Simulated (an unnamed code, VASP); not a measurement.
One calculation of Sn, two programs

```
Sn
1.0
     0.00000    3.23808    3.23808
     3.23808    0.00000    3.23808
     3.23808    3.23808    0.00000
Sn
2
Direct
  0.50000 0.50000 0.50000
  0.75000 0.75000 0.75000
```

Alike in both runs: task single point; functional LDA; k mesh 9 × 9 × 9; occupations fermi-dirac, width 0.1 eV; no spin polarisation.

|  | VASP | unnamed code |
| --- | --- | --- |
| version | VASP 6.6.1 | unnamed code |
| potentials or method | VASP PAW LDA potentials, release 64 (Sn_d), cutoff 520 eV | plane waves (800 eV) with PAW, scalar-relativistic |
| valence electrons in the cell | 28 | 28 |

```csv
,VASP,unnamed code,unnamed code less VASP
pressure (GPa),0.0,0.0,-0.02
```

LDA's correlation is that of Perdew and Zunger in VASP and of Perdew and Wang (1992) in the unnamed code.

How long it took:

- unnamed code: 1.9 s of wall time on 2 threads of an Intel Xeon 6975P-C (Granite Rapids), started by `dft run input.yaml --threads 2 --pin off --max-ram 5120MiB --backend cpu --events-out ev --progress --plain --runs-dir out`.

Each run was timed once on a host shared with other jobs, which can slow it. A time includes anything else that the run computed. The unnamed code was a development build. These times show the scale of the cost.
